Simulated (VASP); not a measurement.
A run of VASP 6.6.1 is set up as follows.

File INCAR:

```
SYSTEM = AlCo
PREC = Accurate
ENCUT = 520
EDIFF = 1E-6
ISMEAR = 0
SIGMA = 0.15
LREAL = .False.
LASPH = .True.
NELM = 60
ALGO = Fast
ISIF = 2
LWAVE = .False.
LCHARG = .True.
GGA = PE
LELF = .True.
LVHAR = .True.
NBANDS = 13
```

The input KPOINTS:

```
Automatic mesh
0
Gamma
  22 22 22
  0 0 0
```

Contents of POSCAR:

```
AlCo
1.0
    2.9944975158      0.0000000000      0.0000000000
    0.0000000000      2.9944975158      0.0000000000
    0.0000000000      0.0000000000      2.7093072762
Al Co
1 1
Direct
    0.0000000000      0.0000000000      0.0000000000
    0.5000000000      0.5000000000      0.5000000000
```

Potentials or basis: VASP PAW PBE potentials, release 64 (Al, Co).

Launch:

```bash
$ cat potpaw_PBE.64/Al/POTCAR potpaw_PBE.64/Co/POTCAR > POTCAR
$ mpirun -np 1 vasp_std > vasp.out
```

Question: Predict the pressure.

Answer: -6.3 GPa.

Question: Predict the band gap on the k mesh.

Answer: Zero (bands 6 and 7 overlap by 2.74 eV).

Stress tensor (GPa, compression positive):
```
-12.54   0.00   0.00
  0.00 -12.54   0.00
  0.00   0.00   6.17
```

Caveat: the cell differs from its parent crystal (strain +0.050 along x and y, -0.050 along z); the cell stands under tension; the run has no spin polarisation. Spin polarisation is off, so any magnetic state and its effect on volume and gap are missing.

The PBE single point behind this (2 atoms in its input) took 2.3 min of wall time on one MPI rank of AMD EPYC 9R45 (Zen 5). The host was shared with other jobs, which can slow a run.
